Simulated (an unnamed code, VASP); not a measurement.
**Two plane-wave programs on Ge5Br**

```
Ge Br
1.0
     5.83778    0.00000    0.00000
    -2.91889    5.05566    0.00000
     0.00000    0.00000    9.14708
Ge Br
5 1
Direct
  0.66667 0.33333 0.95653
  0.44912 0.55088 0.24973
  0.44912 0.89824 0.24973
  0.10176 0.55088 0.24973
  0.66667 0.33333 0.81953
  0.33333 0.66667 0.36751
```

Alike in both runs: task single point; functional PBE; k mesh 3 × 3 × 2; occupations gaussian, width 0.1 eV; no spin polarisation.

|  | VASP | unnamed code |
| --- | --- | --- |
| version | VASP 6.6.1 | unnamed code |
| potentials or method | VASP PAW PBE potentials, release 64 (Ge_d, Br) | scalar-relativistic, plane waves, PAW |
| plane-wave cutoff (eV) | 520 | 420 |
| valence electrons in the cell | 77 | 77 |

|  | VASP | unnamed code | unnamed code less VASP |
| --- | --- | --- | --- |
| gap on the k mesh at the Fermi level (eV) | none | none | - |
| rms of the force components (eV/Å) | 53.162 | 55.826 | +2.6640 |

Atom by atom the forces differ by 5.027 eV/Å (rms over components). A gap of «none» marks a metal or a gap that the smearing closes.

The k mesh is coarse, so the values compare programs but aren't converged.

How long it took:

- unnamed code: 10 s of wall time on 1 thread of an Intel Xeon Platinum 8259CL (Skylake/Cascade Lake), started by `dft run input.yaml --threads 1 --pin off --max-ram 2560MiB --backend cpu --events-out ev --progress --plain --runs-dir out`.

Each run was timed once on a host shared with other jobs, which can slow it. A time includes anything else that the run computed. The unnamed code was a development build. These times show the scale of the cost.
